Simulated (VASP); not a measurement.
# CdSnO2 (P1) in VASP: single point with PBE

Aim: the single point of CdSnO2 with PBE.

Everything below comes from runs of VASP 6.6.1. Logs are shortened: lines on timing, memory, paths and dates and some standing lists are left out, and cuts for length are marked.

## (1) The cell of the first run

The typed cell holds 8 atoms: a = 3.468 Å, b = 5.743 Å, c = 7.085 Å, α = 85.25°, β = 89.17°, γ = 88.34°.

## (2) Single point, PBE

INCAR reads:

```
PREC = Accurate
ENCUT = 520
EDIFF = 1E-6
ISMEAR = 0
SIGMA = 0.1
LREAL = F
LASPH = T
NELM = 80
ALGO = Normal
ISIF = 2
LWAVE = F
LCHARG = F
GGA = PE
NBANDS = 48
```

KPOINTS reads:

```
Automatic mesh
0
Gamma
  6 4 4
```

POSCAR reads:

```
CdSnO2
1.0
    3.4678086315      0.0000000000      0.0000000000
    0.1666068275      5.7406517093      0.0000000000
    0.1023427092      0.5833990859      7.0601850093
Cd Sn O
2 2 4
Direct
    0.4736085126      0.4756069819      0.3931781225
    0.0298148507      0.0336140590      0.5976033205
    0.5140184705      0.5161760094      0.8478178187
    0.9765237969      0.9837304480      0.1463733221
    0.0231252914      0.6589739499      0.6891777347
    0.5170482557      0.2417332828      0.6805697104
    0.4789048230      0.8429566608      0.3052631585
    0.9869559991      0.2472086080      0.3400168124
```

Potentials or basis: VASP PAW PBE potentials, release 64 (Cd, Sn_d, O).

Launch:

```console
> cat potpaw_PBE.64/Cd/POTCAR potpaw_PBE.64/Sn_d/POTCAR potpaw_PBE.64/O/POTCAR > POTCAR
> mpirun -np 1 vasp_std > vasp.out
```

OUTCAR:

```text
PREC = Accurate
   ENCUT = 520
   EDIFF = 1E-6
   ISMEAR = 0
   LREAL = F
   LASPH = T
   NELM = 80
   ISIF = 2
   GGA = PE

 ion  position               nearest neighbor table
   1  0.474  0.476  0.393-   7 2.15   8 2.22   8 2.23   6 2.35   5 2.85   2 3.23   3 3.25   2 3.38
                             4 3.67   4 3.74
   2  0.030  0.034  0.598-   8 2.12   5 2.20   6 2.21   6 2.21   7 2.85   1 3.23   4 3.24   1 3.38
                             3 3.70
   3  0.514  0.516  0.848-   6 2.05   5 2.16   5 2.22   1 3.25   2 3.70
   4  0.977  0.984  0.146-   8 2.13   7 2.18   7 2.19   2 3.24   1 3.67   1 3.74
   5  0.023  0.659  0.689-   3 2.16   2 2.20   3 2.22   1 2.85
   6  0.517  0.242  0.681-   3 2.05   2 2.21   2 2.21   1 2.35
   7  0.479  0.843  0.305-   1 2.15   4 2.18   4 2.19   2 2.85
   8  0.987  0.247  0.340-   2 2.12   4 2.13   1 2.22   1 2.23

  LATTYP: Found a triclinic cell.
 ALAT       =     5.7430688558
 B/A-ratio  =     1.5224319716
 C/A-ratio  =     0.6038250139
 COS(alpha) =     0.0073499881
 COS(beta)  =     0.0290100696
 COS(gamma) =     0.5898080472

  Lattice vectors:

 A1 = (  -0.1666068275,  -5.7406517093,   0.0000000000)
 A2 = (  -0.0642641183,  -5.1572526234,   7.0601850093)
 A3 = (  -3.4678086315,   0.0000000000,   0.0000000000)

Analysis of symmetry for initial positions (statically):
=====================================================================
 Subroutine PRICEL returns:
 Original cell was already a primitive cell.

 Routine SETGRP: Setting up the symmetry group for a
 triclinic supercell.

 Subroutine GETGRP returns: Found  1 space group operations
 (whereof  1 operations were pure point group operations)
 out of a pool of  2 trial point group operations.

The static configuration has the point symmetry C_1 .

Analysis of symmetry for dynamics (positions and initial velocities):
=====================================================================
 Subroutine PRICEL returns:
 Original cell was already a primitive cell.

 Routine SETGRP: Setting up the symmetry group for a
 triclinic supercell.

 Subroutine GETGRP returns: Found  1 space group operations
 (whereof  1 operations were pure point group operations)
 out of a pool of  2 trial point group operations.

The dynamic configuration has the point symmetry C_1 .

 Subroutine INISYM returns: Found  1 space group operations
 (whereof  1 operations are pure point group operations),
 and found     1 'primitive' translations

----------------------------------------------------------------------------------------

                                     Primitive cell

  volume of cell :     140.5505

  direct lattice vectors                    reciprocal lattice vectors
     3.467808632  0.000000000  0.000000000     0.288366547 -0.008369056 -0.003488537
     0.166606827  5.740651709  0.000000000     0.000000000  0.174196250 -0.014394231
     0.102342709  0.583399086  7.060185009     0.000000000  0.000000000  0.141639348

  length of vectors
     3.467808632  5.743068856  7.084987007     0.288509058  0.174789952  0.141639348

  position of ions in fractional coordinates (direct lattice)
     0.473608513  0.475606982  0.393178122
     0.029814851  0.033614059  0.597603320
     0.514018470  0.516176009  0.847817819
     0.976523797  0.983730448  0.146373322
     0.023125291  0.658973950  0.689177735
     0.517048256  0.241733283  0.680569710
     0.478904823  0.842956661  0.305263158
     0.986955999  0.247208608  0.340016812

  ion indices of the primitive-cell ions
   primitive index   ion index
                 1           1
                 2           2
                 3           3
                 4           4
                 5           5
                 6           6
                 7           7
                 8           8

----------------------------------------------------------------------------------------

 KPOINTS: Automatic mesh

Automatic generation of k-mesh.
 Grid dimensions read from file:
 generate k-points for:    6    4    4

 Generating k-lattice:

  Cartesian coordinates                     Fractional coordinates (reciprocal lattice)
     0.048061091 -0.001394843 -0.000581423     0.166666667 -0.000000000 -0.000000000
     0.000000000  0.043549062 -0.003598558     0.000000000  0.250000000  0.000000000
     0.000000000  0.000000000  0.035409837     0.000000000  0.000000000  0.250000000

  Length of vectors
     0.048084843  0.043697488  0.035409837

  Shift w.r.t. Gamma in fractional coordinates (k-lattice)
     0.000000000  0.000000000  0.000000000

 Subroutine IBZKPT returns following result:
 ===========================================

 Found     52 irreducible k-points:

 Following reciprocal coordinates:
            Coordinates               Weight
  0.000000  0.000000  0.000000      1.000000
  0.166667  0.000000  0.000000      2.000000
  0.333333  0.000000  0.000000      2.000000
  0.500000  0.000000  0.000000      1.000000
  0.000000  0.250000  0.000000      2.000000
  0.166667  0.250000 -0.000000      2.000000
[... 16 lines left out ...]
  0.333333  0.250000  0.250000      2.000000
  0.500000  0.250000  0.250000      2.000000
 [... further k-points ...]
   k-points           NKPTS =     52   k-points in BZ     NKDIM =     52   number of bands    NBANDS=     48
   number of dos      NEDOS =    301   number of ions     NIONS =      8
   total plane-waves  NPLWV =  72576
   dimension x,y,z NGX =    28 NGY =   48 NGZ =   54
   dimension x,y,z NGXF=    56 NGYF=   96 NGZF=  108
   ions per type =               2   2   4
   NGX,Y,Z   is equivalent  to a cutoff of  13.42, 13.89, 12.67 a.u.
   NGXF,Y,Z  is equivalent  to a cutoff of  26.85, 27.79, 25.34 a.u.
 SYSTEM =  unknown system
   PREC   = accura    normal or accurate (medium, high low for compatibility)
   ISTART =      0    job   : 0-new  1-cont  2-samecut
   ICHARG =      2    charge: 1-file 2-atom 10-const
   ISPIN  =      1    spin polarized calculation?
   LNONCOLLINEAR =      F non collinear calculations
   LSORBIT =      F    spin-orbit coupling
   LASPH  =      T    aspherical Exc in radial PAW
   ENCUT  =  520.0 eV  38.22 Ry    6.18 a.u.   6.45 10.68 13.17*2*pi/ulx,y,z
   NELM   =     80;   NELMIN=  2; NELMDL= -5     # of ELM steps
   EDIFF  = 0.1E-05   stopping-criterion for ELM
   LREAL  =      F    real-space projection
   EDIFFG = 0.1E-04   stopping-criterion for IOM
   NSW    =      0    number of steps for IOM
   IBRION =     -1    ionic relax: 0-MD 1-quasi-New 2-CG
   NFREE  =      0    steps in history (QN), initial steepest desc. (CG)
   ISIF   =      2    stress and relaxation
   ISYM   =      2    0-nonsym 1-usesym 2-fastsym
   POTIM  = 0.5000    time-step for ionic-motion
   TEBEG  =    0.0;   TEEND  =   0.0 temperature during run
   PSTRESS=    0.0 pullay stress
   NELECT =      76.0000    total number of electrons
   NUPDOWN=      -1.0000    fix difference up-down
   EMIN   =  10.00;   EMAX   =-10.00  energy-range for DOS
   EFERMI =   0.00;   METHOD = LEGACY
   ISMEAR =     0;   SIGMA  =   0.10  broadening in eV -4-tet -1-fermi 0-gaus
   EFERMI_NEDOS =   21; number of points for ismear=-14 and -15
   IALGO  =     38    algorithm
   IMIX   =      4    mixing-type and parameters
     AMIX     =   0.40;   BMIX     =  1.00
     AMIX_MAG =   1.60;   BMIX_MAG =  1.00
  volume/ion in A,a.u.               =      17.57       118.56
  Fermi-wavevector in a.u.,A,eV,Ry     =   1.333732  2.520388 24.202601  1.778841
  Thomas-Fermi vector in A             =   2.462568
   LORBIT       =      0    0 simple, 1 ext, 2 COOP (PROOUT), +10 PAW based schemes
   GGA     = PE    functional components
   LHFCALC =     F    Hartree Fock is set to
   AEXX    =    0.0000 exact exchange contribution
   IVDW    =     0    specifies the selected vdW correction
   LEPSILON=     F    determine dielectric tensor
   LRPA    =     F    only Hartree local field effects (RPA)
 non-spin polarized calculation
 Gauss-broadening in eV      SIGMA  =   0.10
  energy-cutoff  :      520.00
  volume of cell :      140.55
 maximum number of plane-waves:      3806
 NGX is ok and might be reduce to    28
   NGX = 13   NGY = 21   NGZ = 27

 number of electron      75.9999986 magnetization

 Free energy of the ion-electron system (eV)
  ---------------------------------------------------
  ext. energy  EPLUGINS =         0.00000000
  ---------------------------------------------------
  free energy    TOTEN  =       -37.57642600 eV

  energy without entropy =      -37.57642600  energy(sigma->0) =      -37.57642600

 E-fermi :   3.7038     XC(G=0): -10.0336

 val. band max:        3.2076739691   @ k =   0.1667   0.0000   0.0000
 cond. band min:       4.4351687791   @ k =   0.0000   0.0000   0.5000
 fundamental gap:      1.2274948100
 Fermi energy:         3.7038345342

 k-point     1 :       0.0000    0.0000    0.0000
  band No.  band energies     occupation
      1     -17.5030      2.00000
      2     -17.4173      2.00000
      3     -17.3144      2.00000
      4     -17.2882      2.00000
      5     -17.2060      2.00000
      6     -17.1905      2.00000
[... 40 lines left out ...]
     47      11.7862      0.00000
     48      11.9295      0.00000

 k-point     2 :       0.1667    0.0000    0.0000
  band No.  band energies     occupation
      1     -17.4935      2.00000
      2     -17.4033      2.00000
      3     -17.3298      2.00000
      4     -17.2961      2.00000
      5     -17.2177      2.00000
      6     -17.2013      2.00000
[... 40 lines left out ...]
     47      11.7856      0.00000
     48      12.2667      0.00000

 k-point     3 :       0.3333    0.0000    0.0000
  band No.  band energies     occupation
      1     -17.5166      2.00000
      2     -17.4011      2.00000
      3     -17.3642      2.00000
      4     -17.2845      2.00000
      5     -17.2657      2.00000
      6     -17.2120      2.00000
[... 1060 lines left out ...]
     47      10.9798      0.00000
     48      11.2441      0.00000

 k-point    24 :       0.5000    0.2500    0.2500
  band No.  band energies     occupation
      1     -17.5463      2.00000
      2     -17.4204      2.00000
      3     -17.3654      2.00000
      4     -17.2967      2.00000
      5     -17.2520      2.00000
      6     -17.2231      2.00000
[... 40 lines left out ...]
     47      10.4133      0.00000
     48      10.6645      0.00000

 [... further k-points ...]

------------------------ aborting loop because EDIFF is reached ----------------------------------------

  FORCE on cell =-STRESS in cart. coord.  units (eV):
  Direction    XX          YY          ZZ          XY          YZ          ZX
  --------------------------------------------------------------------------------------
  -------------------------------------------------------------------------------------
  Total        1.5132838      1.8466643      4.7673448     -0.5507711     -1.0187083      0.1943407
  in kB       17.2503762     21.0506802     54.3443935     -6.2784046    -11.6125616      2.2153481
  external PRESSURE =      30.8818166 kB  Pullay stress =       0.0000000 kB

 VOLUME and BASIS-vectors are now :
 -----------------------------------------------------------------------------
  energy-cutoff  :      520.00
  volume of cell :      140.55
      direct lattice vectors                 reciprocal lattice vectors
     3.467808632  0.000000000  0.000000000     0.288366547 -0.008369056 -0.003488537
     0.166606827  5.740651709  0.000000000     0.000000000  0.174196250 -0.014394231
     0.102342709  0.583399086  7.060185009     0.000000000  0.000000000  0.141639348

 POSITION                                       TOTAL-FORCE (eV/Angst)
 -----------------------------------------------------------------------------------
      1.76186      2.95967      2.77591         0.024514     -0.097393      0.001850
      0.17015      0.54161      4.21919         0.047093     -0.906787      1.141373
      1.95528      3.45780      5.98575         0.136375      0.034490      0.239888
      3.56527      5.73265      1.03342         0.059775      0.386234      0.102606
      0.26052      4.18501      4.86572        -0.140331     -0.013626     -0.010767
      1.90295      1.78475      4.80495        -0.052157      0.229419      0.165259
      1.83243      5.01721      2.15521         0.026792      0.111766     -0.130732
      3.49856      1.61750      2.40058        -0.102061      0.255897     -1.509476
 -----------------------------------------------------------------------------------
    total drift:                                0.000663     -0.000126     -0.000426

  FREE ENERGIE OF THE ION-ELECTRON SYSTEM (eV)
  ---------------------------------------------------
  free  energy   TOTEN  =       -37.5764260004 eV

  energy  without entropy=      -37.5764260004  energy(sigma->0) =      -37.57642600
```

It took 9.6 min on 1 thread of Oxide Virtual Turin-like, shared host; peak memory 0.41 GiB.

Results:

```
Free energy            : -37.5764 eV
Pressure               : 3.1 GPa
Largest force          : 1.534 eV/Å
Band gap on the k mesh : 1.23 eV (least direct gap 1.60 eV)
```

Forces on the atoms (eV/Å):
```
Cd   0.025 -0.097  0.002
Cd   0.047 -0.907  1.141
Sn   0.136  0.034  0.240
Sn   0.060  0.386  0.103
O   -0.140 -0.014 -0.011
O   -0.052  0.229  0.165
O    0.027  0.112 -0.131
O   -0.102  0.256 -1.509
```

Caveat: the cell stands under pressure; spin-orbit coupling is left out, which moves the levels of the heavy elements; forces of over 1 eV/Å act on the atoms, so gaps and moduli don't describe the material at rest. A k mesh can miss the band edges.
